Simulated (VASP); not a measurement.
Here is a VASP 6.6.1 calculation.

INCAR

```
SYSTEM = Al12O
PREC = Accurate
ENCUT = 520
EDIFF = 1E-7
ISMEAR = 0
SIGMA = 0.1
LREAL = .False.
LASPH = .True.
NELM = 80
ALGO = Normal
ISIF = 2
LWAVE = .False.
LCHARG = .False.
LDIPOL = .True.
IDIPOL = 3
DIPOL = 0.5 0.5 0.323
GGA = CA
NBANDS = 33
```

The input KPOINTS:

```
Automatic mesh
0
Gamma
  5 5 1
  0 0 0
```

File POSCAR:

```
Al12O
1.0
    5.6336864732      0.0000000000      0.0000000000
    0.0000000000      5.6336864732      0.0000000000
    0.0000000000      0.0000000000     19.6042971194
Al O
12 1
Direct
    0.2500000000      0.2500000000      0.2040368994
    0.2500000000      0.7500000000      0.2040368994
    0.7500000000      0.2500000000      0.2040368994
    0.7500000000      0.7500000000      0.2040368994
    0.0000000000      0.0000000000      0.3086956408
    0.0000000000      0.5000000000      0.3086956408
    0.5000000000      0.0000000000      0.3086956408
    0.5000000000      0.5000000000      0.3086956408
    0.2500000000      0.2500000000      0.4133939141
    0.2500000000      0.7500000000      0.4133939141
    0.7500000000      0.2500000000      0.4133939141
    0.7500000000      0.7500000000      0.4133939141
    0.2500000000      0.3333333333      0.4934037441
```

Potentials or basis: VASP PAW LDA potentials, release 64 (Al, O).

Command:

```bash
$ cat potpaw_LDA.64/Al/POTCAR potpaw_LDA.64/O/POTCAR > POTCAR
$ mpirun -np 1 vasp_std > vasp.out
```

**Question.** What does it give for the largest force?

**Answer.** 1.399 eV/Å.

**Question.** What does it give for the band gap on the k mesh?

**Answer.** Zero (bands 21 and 22 overlap by 0.82 eV).

Forces on the atoms (eV/Å):
```
Al   0.000  0.036  0.123
Al   0.000 -0.005  0.094
Al   0.000  0.014  0.099
Al   0.000 -0.023 -0.013
Al  -0.021  0.065 -0.003
Al   0.076 -0.013  0.013
Al   0.021  0.065 -0.003
Al  -0.076 -0.013  0.013
Al   0.000 -0.633 -1.247
Al   0.000 -0.582  0.470
Al   0.000  0.023  0.149
Al   0.000  0.079  0.054
O    0.000  0.988  0.253
```

The LDA single point behind this (13 atoms in its input) took 5.7 min (wall time) on one MPI rank of Intel Xeon Platinum 8259CL (Skylake/Cascade Lake). The host was shared with other jobs, which can slow a run.
